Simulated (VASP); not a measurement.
Write the native input for VASP 6.6.1 that does the following.

```
Task                   : single point
Functional             : r2SCAN
Potentials or basis    : VASP PAW PBE potentials, release 64 (Sn_d, O)
Cutoff                 : 520 eV
k mesh                 : 6 × 6 × 8
Occupations            : gaussian, width 0.01 eV
Spin                   : non-collinear spin, zero start, spin-orbit coupling
Starting moments       : [[0.0, 0.0, 0.0], [0.0, 0.0, 0.0], [0.0, 0.0, 0.0], [0.0, 0.0, 0.0], [0.0, 0.0, 0.0], [0.0, 0.0, 0.0]] μB
Dipole correction      : no
Further INCAR settings : ALGO = Normal; EDIFF = 1e-06; NBANDS = 68
```

Crystal: SnO2.

```
Sn O
1.0
     4.61776    0.00000    0.00000
     0.00000    4.61776    0.00000
     0.00000    0.00000    3.10408
Sn O
2 4
Cartesian
  0.0000 0.0000 0.0000
  2.3089 2.3089 1.5520
  1.4043 1.4043 0.0000
  0.9046 3.7132 1.5520
  3.7132 0.9046 1.5520
  3.2134 3.2134 0.0000
```

This cell differs from its parent crystal: strain -3.0%.

One way to write it, as run:

POSCAR

```
SnO2
1.0
    4.6177565128      0.0000000000      0.0000000000
    0.0000000000      4.6177565128      0.0000000000
    0.0000000000      0.0000000000      3.1040778629
Sn O
2 4
Direct
    0.0000000000      0.0000000000      0.0000000000
    0.5000000000      0.5000000000      0.5000000000
    0.3041103291      0.3041103291      0.0000000000
    0.1958896709      0.8041103291      0.5000000000
    0.8041103291      0.1958896709      0.5000000000
    0.6958896709      0.6958896709      0.0000000000
```

INCAR.step1

```
SYSTEM = SnO2
PREC = Accurate ; ENCUT = 520
ISMEAR = 0 ; SIGMA = 0.01
LREAL = .False. ; LASPH = .True.
NELM = 150 ; MAGMOM = 0 0 0 0 0 0 0 0 0 0 0 0 0 0 0 0 0 0
LSORBIT = .True. ; GGA_COMPAT = .False.
NBANDS = 68 ; GGA = PE
ALGO = Normal ; EDIFF = 1E-4
LWAVE = .True. ; LCHARG = .False.
KPAR = 4
```

INCAR.step2

```
SYSTEM = SnO2
PREC = Accurate ; ENCUT = 520
EDIFF = 1E-6 ; ISMEAR = 0
SIGMA = 0.01 ; LREAL = .False.
LASPH = .True. ; NELM = 150
ALGO = Normal ; ISIF = 2
LWAVE = .False. ; LCHARG = .False.
MAGMOM = 0 0 0 0 0 0 0 0 0 0 0 0 0 0 0 0 0 0 ; LORBIT = 11
LSORBIT = .True. ; GGA_COMPAT = .False.
LORBMOM = .True. ; METAGGA = R2SCAN
LMIXTAU = .True. ; NBANDS = 68
ISTART = 1 ; KPAR = 4
```

KPOINTS

```
regular mesh
0
Gamma
  6 6 8
  0 0 0
```

Potentials or basis: VASP PAW PBE potentials, release 64 (Sn_d, O).

Command:

```console
$ cat potpaw_PBE.64/Sn_d/POTCAR potpaw_PBE.64/O/POTCAR > POTCAR
$ cp INCAR.step1 INCAR
$ mpirun -np 4 vasp_ncl > vasp.out
$ cp INCAR.step2 INCAR
$ mpirun -np 4 vasp_ncl > vasp.out
```

It gave:

```yaml
Pressure: 25.6 GPa
Largest_force: 0.024 eV/Å
Net_moment: 0.00 μB per cell
Valence_electrons_inside_the_program's_atomic_spheres: Sn 12.58; O 5.17
```

Caveat: the cell differs from its parent crystal (strain -3.0%); the stress differs along the axes, from 24 to 30 GPa; the structure was generated, so it needn't be the stable form of SnO2; the PAW data sets were made with another functional, which shifts forces and pressure a little.

Run time: 13 min on 4 MPI ranks on Oxide Virtual Turin-like Processor, on a shared host, peak memory 0.54 GiB a rank.
